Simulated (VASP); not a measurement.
# TiB2 (AlB2 type) (P6/mmm) in VASP: notebook

Runs on TiB2 (AlB2 type). Level: LDA. Tasks: single point.

Program: VASP 6.6.1. These are calculated values, not measurements. Logs are shortened: lines on timing, memory, paths and dates and some standing lists are left out, and cuts for length are marked.

## 1. The cell of the first run

Symmetry: P6/mmm, No. 191, hexagonal system. The conventional cell has a = 2.802 Å, b = 2.802 Å, c = 2.887 Å, α = 90.00°, β = 90.00°, γ = 120.00°. Within 2.9 Å of Ti (site symmetry 6/mmm) lie 12 B at 2.17 Å and 8 Ti at 2.80 to 2.89 Å. B (site symmetry -6m2) has 3 B at 1.62 Å and 6 Ti at 2.17 Å within 2.2 Å.

## 2. Single point, LDA (volume scaled by 0.8)

Input file INCAR:

```
  PREC = Accurate
  ENCUT = 520
  EDIFF = 1E-6
  ISMEAR = -1
  SIGMA = 0.1
  LREAL = F
  LASPH = T
  NELM = 100
  ALGO = Normal
  ISIF = 2
  LWAVE = F
  LCHARG = F
  GGA = CA
  NBANDS = 16
```

Input file KPOINTS:

```
Automatic mesh
0
Gamma
  11 11 9
```

Input file POSCAR:

```
TiB2
1.0
    2.8016730246      0.0000000000      0.0000000000
   -1.4008365123      2.4263200125      0.0000000000
    0.0000000000      0.0000000000      2.8867018061
Ti B
1 2
Direct
    0.0000000000      0.0000000000      0.0000000000
    0.3333333333      0.6666666667      0.5000000000
    0.6666666667      0.3333333333      0.5000000000
```

Potentials or basis: VASP PAW LDA potentials, release 64 (Ti_sv, B).

On the command line:

```sh
$ cat potpaw_LDA.64/Ti_sv/POTCAR potpaw_LDA.64/B/POTCAR > POTCAR
$ mpirun -np 1 vasp_std > vasp.out
```

OUTCAR:

```text
PREC = Accurate
   ENCUT = 520
   EDIFF = 1E-6
   ISMEAR = -1
   LREAL = F
   LASPH = T
   NELM = 100
   ISIF = 2
   GGA = CA

 ion  position               nearest neighbor table
   1  0.000  0.000  0.000-   2 2.17   3 2.17   2 2.17   3 2.17   3 2.17   3 2.17   2 2.17   2 2.17
                             3 2.17   3 2.17   2 2.17   2 2.17
   2  0.333  0.667  0.500-   3 1.62   3 1.62   3 1.62   1 2.17   1 2.17   1 2.17   1 2.17   1 2.17
                             1 2.17
   3  0.667  0.333  0.500-   2 1.62   2 1.62   2 1.62   1 2.17   1 2.17   1 2.17   1 2.17   1 2.17
                             1 2.17

  LATTYP: Found a hexagonal cell.
 ALAT       =     2.8016730246
 C/A-ratio  =     1.0303492880

  Lattice vectors:

 A1 = (   2.8016730246,   0.0000000000,   0.0000000000)
 A2 = (  -1.4008365123,   2.4263200125,   0.0000000000)
 A3 = (   0.0000000000,   0.0000000000,   2.8867018061)

Analysis of symmetry for initial positions (statically):
=====================================================================
 Subroutine PRICEL returns:
 Original cell was already a primitive cell.

 Routine SETGRP: Setting up the symmetry group for a
 hexagonal supercell.

 Subroutine GETGRP returns: Found 24 space group operations
 (whereof 24 operations were pure point group operations)
 out of a pool of 24 trial point group operations.

The static configuration has the point symmetry D_6h.

Analysis of symmetry for dynamics (positions and initial velocities):
=====================================================================
 Subroutine PRICEL returns:
 Original cell was already a primitive cell.

 Routine SETGRP: Setting up the symmetry group for a
 hexagonal supercell.

 Subroutine GETGRP returns: Found 24 space group operations
 (whereof 24 operations were pure point group operations)
 out of a pool of 24 trial point group operations.

The dynamic configuration has the point symmetry D_6h.

 Subroutine INISYM returns: Found 24 space group operations
 (whereof 24 operations are pure point group operations),
 and found     1 'primitive' translations

----------------------------------------------------------------------------------------

                                     Primitive cell

  volume of cell :      19.6231

  direct lattice vectors                    reciprocal lattice vectors
     2.801673025  0.000000000  0.000000000     0.356929589  0.206073394  0.000000000
    -1.400836512  2.426320013  0.000000000     0.000000000  0.412146788  0.000000000
[... 90 lines left out ...]
   NSW    =      0    number of steps for IOM
   IBRION =     -1    ionic relax: 0-MD 1-quasi-New 2-CG
   NFREE  =      0    steps in history (QN), initial steepest desc. (CG)
   ISIF   =      2    stress and relaxation
   ISYM   =      2    0-nonsym 1-usesym 2-fastsym
   POTIM  = 0.5000    time-step for ionic-motion
   TEBEG  =    0.0;   TEEND  =   0.0 temperature during run
   PSTRESS=    0.0 pullay stress
   NELECT =      18.0000    total number of electrons
   NUPDOWN=      -1.0000    fix difference up-down
   EMIN   =  10.00;   EMAX   =-10.00  energy-range for DOS
   EFERMI =   0.00;   METHOD = LEGACY
   ISMEAR =    -1;   SIGMA  =   0.10  broadening in eV -4-tet -1-fermi 0-gaus
   EFERMI_NEDOS =   21; number of points for ismear=-14 and -15
   IALGO  =     38    algorithm
   IMIX   =      4    mixing-type and parameters
     AMIX     =   0.40;   BMIX     =  1.00
     AMIX_MAG =   1.60;   BMIX_MAG =  1.00
  volume/ion in A,a.u.               =       6.54        44.14
  Fermi-wavevector in a.u.,A,eV,Ry     =   1.590657  3.005906 34.425317  2.530189
  Thomas-Fermi vector in A             =   2.689318
   LORBIT       =      0    0 simple, 1 ext, 2 COOP (PROOUT), +10 PAW based schemes
   GGA     = CA    functional components
   LHFCALC =     F    Hartree Fock is set to
   AEXX    =    0.0000 exact exchange contribution
   IVDW    =     0    specifies the selected vdW correction
   LEPSILON=     F    determine dielectric tensor
   LRPA    =     F    only Hartree local field effects (RPA)
 non-spin polarized calculation
  energy-cutoff  :      520.00
  volume of cell :       19.62
 maximum number of plane-waves:       545
 NGX is ok and might be reduce to    24
   NGX = 11   NGY = 11   NGZ = 11

 number of electron      18.0000000 magnetization

 Free energy of the ion-electron system (eV)
  ---------------------------------------------------
  ext. energy  EPLUGINS =         0.00000000
  ---------------------------------------------------
  free energy    TOTEN  =       -25.68672206 eV

  energy without entropy =      -25.67751301  energy(sigma->0) =      -25.68211753

 E-fermi :  13.0903     XC(G=0): -14.2974

 val. band max:       13.0351565619   @ k =   0.0909   0.0000   0.3333
 cond. band min:      13.0963134458   @ k =   0.0909   0.0000   0.4444
 fundamental gap:      0.0611568839
 Fermi energy:        13.0902691807

 k-point     1 :       0.0000    0.0000    0.0000
  band No.  band energies     occupation
      1     -42.4167      2.00000
      2     -19.1576      2.00000
      3     -18.6669      2.00000
      4     -18.6669      2.00000
      5      -1.3993      2.00000
      6       9.6573      2.00000
[... 433 lines left out ...]
      3     -19.1101      2.00000
      4     -18.7826      2.00000
      5       0.0797      2.00000
      6       7.4996      2.00000
[... 8 lines left out ...]
     15      23.6948      0.00000
     16      24.6431      0.00000

 [... further k-points ...]

------------------------ aborting loop because EDIFF is reached ----------------------------------------

  FORCE on cell =-STRESS in cart. coord.  units (eV):
  Direction    XX          YY          ZZ          XY          YZ          ZX
  --------------------------------------------------------------------------------------
  -------------------------------------------------------------------------------------
  Total       11.7494467     11.7494467     11.7152913      0.0000000     -0.0000000      0.0000000
  in kB      959.3134752    959.3134753    956.5247700      0.0000000     -0.0000000      0.0000000
  external PRESSURE =     958.3839068 kB  Pullay stress =       0.0000000 kB

 VOLUME and BASIS-vectors are now :
 -----------------------------------------------------------------------------
  energy-cutoff  :      520.00
  volume of cell :       19.62
      direct lattice vectors                 reciprocal lattice vectors
     2.801673025  0.000000000  0.000000000     0.356929589  0.206073394  0.000000000
    -1.400836512  2.426320013  0.000000000     0.000000000  0.412146788  0.000000000
     0.000000000  0.000000000  2.886701806     0.000000000  0.000000000  0.346416106

 POSITION                                       TOTAL-FORCE (eV/Angst)
 -----------------------------------------------------------------------------------
      0.00000      0.00000      0.00000        -0.000000      0.000000      0.000000
     -0.00000      1.61755      1.44335        -0.000000      0.000000      0.000000
      1.40084      0.80877      1.44335         0.000000      0.000000      0.000000
 -----------------------------------------------------------------------------------
    total drift:                               -0.000000      0.000000      0.000000

  FREE ENERGIE OF THE ION-ELECTRON SYSTEM (eV)
  ---------------------------------------------------
  free  energy   TOTEN  =       -25.6867220629 eV

  energy  without entropy=      -25.6775130067  energy(sigma->0) =      -25.68211753
```

Wall time 14 s (1 thread of Intel Xeon Platinum 8488C (Sapphire Rapids), shared host); peak memory 0.14 GiB.

What came out:

```
Free energy            : -25.6867 eV
Pressure               : 95.8 GPa
Band gap on the k mesh : zero (band 9 reaches 13.76 eV, above the bottom of band 10 at 12.71 eV)
```

Stress tensor (GPa, compression positive):
```
95.93  0.00  0.00
 0.00 95.93  0.00
 0.00  0.00 95.65
```

Caveat: the cell differs from its parent crystal (volume scaled by 0.8).

## 3. Single point, LDA (volume scaled by 0.8)

Input file INCAR:

```
SYSTEM = TiB2
PREC = Accurate
ENCUT = 520
EDIFF = 1E-7
ISMEAR = -1
SIGMA = 0.1
LREAL = .False.
LASPH = .True.
NELM = 80
ALGO = Normal
ISIF = 2
LWAVE = .False.
LCHARG = .False.
GGA = CA
NBANDS = 16
```

Input file KPOINTS:

```
regular mesh
0
Gamma
  11 11 9
  0 0 0
```

POSCAR is that of step 2.

Potentials or basis: VASP PAW LDA potentials, release 64 (Ti_sv, B).

On the command line:

```sh
$ cat potpaw_LDA.64/Ti_sv/POTCAR potpaw_LDA.64/B/POTCAR > POTCAR
$ mpirun -np 1 vasp_std > vasp.out
```

OUTCAR:

```text
SYSTEM = TiB2
   PREC = Accurate
   ENCUT = 520
   EDIFF = 1E-7
   ISMEAR = -1
   LREAL = .False.
   LASPH = .True.
   NELM = 80
   ISIF = 2
   GGA = CA

 ion  position               nearest neighbor table
   1  0.000  0.000  0.000-   2 2.17   3 2.17   2 2.17   3 2.17   3 2.17   3 2.17   2 2.17   2 2.17
                             3 2.17   3 2.17   2 2.17   2 2.17
   2  0.333  0.667  0.500-   3 1.62   3 1.62   3 1.62   1 2.17   1 2.17   1 2.17   1 2.17   1 2.17
                             1 2.17
   3  0.667  0.333  0.500-   2 1.62   2 1.62   2 1.62   1 2.17   1 2.17   1 2.17   1 2.17   1 2.17
                             1 2.17

  LATTYP: Found a hexagonal cell.
[... 654 lines left out ...]
  --------------------------------------------------------------------------------------
  -------------------------------------------------------------------------------------
  Total       11.7489646     11.7489646     11.7148880     -0.0000000     -0.0000000     -0.0000000
  in kB      959.2741124    959.2741125    956.4918448     -0.0000000     -0.0000000     -0.0000000
  external PRESSURE =     958.3466899 kB  Pullay stress =       0.0000000 kB

 VOLUME and BASIS-vectors are now :
 -----------------------------------------------------------------------------
  energy-cutoff  :      520.00
  volume of cell :       19.62
      direct lattice vectors                 reciprocal lattice vectors
     2.801673025  0.000000000  0.000000000     0.356929589  0.206073394  0.000000000
    -1.400836512  2.426320013  0.000000000     0.000000000  0.412146788  0.000000000
     0.000000000  0.000000000  2.886701806     0.000000000  0.000000000  0.346416106

 POSITION                                       TOTAL-FORCE (eV/Angst)
 -----------------------------------------------------------------------------------
      0.00000      0.00000      0.00000         0.000000     -0.000000      0.000000
     -0.00000      1.61755      1.44335        -0.000000      0.000000      0.000000
      1.40084      0.80877      1.44335         0.000000      0.000000      0.000000
 -----------------------------------------------------------------------------------
    total drift:                               -0.000000      0.000000      0.000000

  FREE ENERGIE OF THE ION-ELECTRON SYSTEM (eV)
  ---------------------------------------------------
  free  energy   TOTEN  =       -25.6867220677 eV

  energy  without entropy=      -25.6775130018  energy(sigma->0) =      -25.68211753
```

OSZICAR:

```text
N       E                     dE             d eps       ncg     rms          rms(c)
DAV:   1     0.120295918918E+03    0.12030E+03   -0.90442E+03  2568   0.135E+03
DAV:   2    -0.248525145341E+02   -0.14515E+03   -0.13986E+03  2824   0.351E+02
DAV:   3    -0.311191433022E+02   -0.62666E+01   -0.62278E+01  3440   0.719E+01
DAV:   4    -0.312620878385E+02   -0.14294E+00   -0.14288E+00  3328   0.935E+00
DAV:   5    -0.312655024285E+02   -0.34146E-02   -0.34145E-02  3456   0.118E+00    0.248E+01
DAV:   6    -0.256432508473E+02    0.56223E+01   -0.16877E+01  3728   0.553E+01    0.649E+00
DAV:   7    -0.256613873791E+02   -0.18137E-01   -0.92687E-01  2752   0.977E+00    0.531E+00
DAV:   8    -0.256837051538E+02   -0.22318E-01   -0.14359E-01  4024   0.389E+00    0.106E+00
DAV:   9    -0.256870369578E+02   -0.33318E-02   -0.62998E-03  2976   0.705E-01    0.129E-01
DAV:  10    -0.256867712936E+02    0.26566E-03   -0.19622E-03  3544   0.499E-01    0.142E-01
DAV:  11    -0.256867440585E+02    0.27235E-04   -0.94517E-05  2776   0.984E-02    0.113E-01
DAV:  12    -0.256867232122E+02    0.20846E-04   -0.29761E-05  3376   0.522E-02    0.204E-02
DAV:  13    -0.256867221556E+02    0.10566E-05   -0.60028E-06  3512   0.292E-02    0.203E-03
DAV:  14    -0.256867220677E+02    0.87980E-07   -0.32817E-07  2856   0.730E-03
   1 F= -.25686722E+02 E0= -.25682118E+02  d E =-.920907E-02
```

stdout:

```text
POSCAR found type information on POSCAR TiB
 POSCAR found :  2 types and       3 ions
 scaLAPACK will be used
 LDA part: xc-table for (Slater(with rela. corr.)+CA(PZ))
 , standard interpolation
 POSCAR, INCAR and KPOINTS ok, starting setup
 FFT: planning ... GRIDC
 FFT: planning ... GRID_SOFT
 FFT: planning ... GRID
 WAVECAR not read
 entering main loop
```

Wall time 16 s (1 thread of Intel Xeon Platinum 8488C (Sapphire Rapids), shared host); peak memory 0.14 GiB.

What came out:

```
Free energy            : -25.6867 eV
Pressure               : 95.8 GPa
Band gap on the k mesh : zero (band 9 reaches 13.76 eV, above the bottom of band 10 at 12.71 eV)
```

Levels at points of the mesh, in eV from the Fermi level:
| k point | band 7 | band 8 | band 9 | band 10 | band 11 | band 12 |
| --- | --- | --- | --- | --- | --- | --- |
| (0.00, 0.00, 0.00) | -3.43 | -2.72 | -1.68 | 2.86 | 2.86 | 5.41 |

Caveat: the cell differs from its parent crystal (volume scaled by 0.8).

## 4. Single point, LDA

This run uses another cell than the first one, of 7.20 Å³/atom, 1.100 times its volume.

Input file INCAR:

```
SYSTEM = TiB2
PREC = Accurate ; ENCUT = 520
EDIFF = 1E-6 ; ISMEAR = -1
SIGMA = 0.1 ; LREAL = .False.
LASPH = .True. ; NELM = 60
ALGO = Normal ; ISIF = 2
LWAVE = .False. ; LCHARG = .False.
GGA = CA ; NBANDS = 16
```

KPOINTS is that of step 3.

Input file POSCAR:

```
TiB2
1.0
    2.8830486644      0.0000000000      0.0000000000
   -1.4415243322      2.4967933837      0.0000000000
    0.0000000000      0.0000000000      2.9986484941
Ti B
1 2
Direct
    0.0000000000      0.0000000000      0.0000000000
    0.3333333333      0.6666666667      0.5000000000
    0.6666666667      0.3333333333      0.5000000000
```

On the command line:

```sh
$ cat potpaw_LDA.64/Ti_sv/POTCAR potpaw_LDA.64/B/POTCAR > POTCAR
$ mpirun -np 1 vasp_std > vasp.out
```

Wall time 14 s (1 thread of Intel Xeon Platinum 8488C (Sapphire Rapids), shared host); peak memory 0.14 GiB.

The run converged. Its results:

| Property | Result |
| --- | --- |
| Free energy | -26.5368 eV |
| Pressure | 46.1 GPa |
| Band gap on the k mesh | zero (band 9 reaches 12.38 eV, above the bottom of band 10 at 11.61 eV) |

Stress tensor (GPa, compression positive):
```
46.12  0.00  0.00
 0.00 46.12  0.00
 0.00  0.00 45.99
```

Levels at points of the mesh, in eV from the Fermi level:
| k point | band 6 | band 7 | band 8 | band 9 | band 10 | band 11 | band 12 | band 13 |
| --- | --- | --- | --- | --- | --- | --- | --- | --- |
| (0.00, 0.00, 0.00) | -3.11 | -3.11 | -2.46 | -1.90 | 2.49 | 2.49 | 4.75 | 4.75 |

[end of part 1 of 2]
